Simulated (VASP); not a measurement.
Here is a VASP 6.6.1 calculation.

Contents of INCAR:

```
PREC = Accurate ; ENCUT = 520
EDIFF = 1E-6 ; ISMEAR = 0
SIGMA = 0.04 ; LREAL = F
LASPH = T ; NELM = 120
ALGO = Normal ; ISIF = 2
LWAVE = F ; LCHARG = F
LDIPOL = T ; IDIPOL = 3
DIPOL = 0.5 0.5 0.494 ; GGA = PE
IVDW = 13 ; NBANDS = 21
GGA_COMPAT = F ; NELMDL = -8
```

File KPOINTS:

```
regular mesh
0
Gamma
  12 12 1
```

Contents of POSCAR:

```
MgSb2I2
1.0
    4.0974413492      0.0000000000      0.0000000000
   -2.0487206746      3.5484882989      0.0000000000
    0.0000000000      0.0000000000     23.2500000000
I Mg Sb
2 1 2
Direct
    0.3333333333      0.6666666667      0.3207153410
    0.6666666667      0.3333333333      0.4660996423
    0.0000000000      0.0000000000      0.3933633989
    0.0000000000      0.0000000000      0.6101994807
    0.6666666667      0.3333333333      0.6805898790
```

Potentials or basis: VASP PAW PBE potentials, release 64 (I, Mg, Sb).

Launch:

```bash
$ cat potpaw_PBE.64/I/POTCAR potpaw_PBE.64/Mg/POTCAR potpaw_PBE.64/Sb/POTCAR > POTCAR
$ mpirun -np 1 vasp_std > vasp.out
```

Task: What does it give for the largest force?

Result: 0.083 eV/Å.

Task: Estimate the dispersion energy per atom.

Result: -0.301 eV.

Task: Predict the band gap on the k mesh.

Result: 1.31 eV (least direct gap 1.64 eV).

Forces in eV/Å, atoms in the order of the input:
```
I    0.000  0.000  0.009
I    0.000  0.000 -0.012
Mg   0.000  0.000 -0.001
Sb   0.000  0.000 -0.079
Sb   0.000  0.000  0.083
```

Caveat: spin-orbit coupling is left out, which moves the levels of the heavy elements.

Time and hardware: the PBE+D4 single point behind this (5 atoms in its input) took 6 min of wall time on one MPI rank of Intel Xeon 8481C. The host was shared with other jobs.
